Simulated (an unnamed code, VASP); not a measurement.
Two plane-wave programs on MoSe2

INCAR

```
PREC     = Accurate       # precision mode
ENCUT    = 400            # plane-wave cutoff, eV
EDIFF    = 1E-6           # SCF threshold, eV
ISMEAR   = 0              # smearing method
SIGMA    = 0.02           # smearing width, eV
LREAL    = F              # projectors in reciprocal space
LASPH    = T              # aspherical terms in the spheres
NELM     = 120            # most SCF steps
ALGO     = Normal         # electronic algorithm
ISIF     = 2              # what is computed and relaxed
LWAVE    = F              # write WAVECAR
LCHARG   = F              # write CHGCAR
LDIPOL   = T            
IDIPOL   = 3            
DIPOL    = 0.5 0.5 0.500
GGA      = PE             # functional
IVDW     = 12             # dispersion correction
NBANDS   = 20             # bands
GGA_COMPAT= F            
NELMDL   = -8
```

File KPOINTS:

```
regular mesh
0
Gamma
  9 9 1
```

Contents of POSCAR:

```
MoSe2
1.0
    3.1510000000      0.0000000000      0.0000000000
   -1.5755000000      2.7288460473      0.0000000000
    0.0000000000      0.0000000000     32.6832869434
Se Mo
2 1
Direct
    0.3333333333      0.6666666667      0.4478518402
    0.3333333333      0.6666666667      0.5521253181
    0.0000000000      0.0000000000      0.4999876323
```

Input for the unnamed code:

```yaml
crystal:
  lattice:
    - [3.151, 0.0, 0.0]
    - [-1.5755, 2.7288460473, 0.0]
    - [0.0, 0.0, 32.6832869434]
  atoms:
    - { symbol: Se, position: [0.3333333333, 0.6666666667, 0.4478518402] }
    - { symbol: Mo, position: [0.0, 0.0, 0.4999876323] }
    - { symbol: Se, position: [0.3333333333, 0.6666666667, 0.5521253181] }
  periodic: [true, true, false]
basis:
  ecutwfc: 420
kpoints:
  mp_grid: { grid: [9, 9, 1] }
hamiltonian:
  xc: pbe
  pseudopotentials: { kind: paw, paw: { folder: soft_1 } }
  dispersion: d3bj
scf:
  occupations: { method: gaussian, width: 0.02 }
output:
  forces: true
  stress: true
  eigenvalues: true
```

Alike in both runs: task single point; functional PBE; dispersion D3(BJ); k mesh 9 × 9 × 1; occupations gaussian, width 0.02 eV; no spin polarisation.

```csv
,VASP,unnamed code
version,VASP 6.6.1,unnamed code
potentials or method,"VASP PAW PBE potentials, release 64 (Se, Mo_sv), cutoff 400 eV","scalar-relativistic, plane waves, PAW"
valence electrons in the cell,26,46
```

```csv
,VASP,unnamed code,unnamed code less VASP
gap on the k mesh at the Fermi level (eV),1.51,1.51,-0.003
least direct gap on the mesh (eV),1.99,1.99,-0.001
rms of the force components (eV/Å),0.187,0.164,-0.0225
```

VASP's potentials hold 26 valence electrons a cell and the unnamed code's 46, so a difference there can come from the potentials and not from the codes. The unnamed code's warnings: structure snapped to symmetry.

Time and hardware:

- unnamed code: 9.8 s of wall time on 2 threads of an Arm Neoverse N1, started by `dft run input.yaml --threads 2 --pin off --max-ram 6144MiB --backend cpu --events-out ev --progress --plain --runs-dir out`.

Each run was timed once on a host shared with other jobs, which can slow it. A run may also have computed things that aren't shown. The unnamed code was a development build. These times show the scale of the cost.
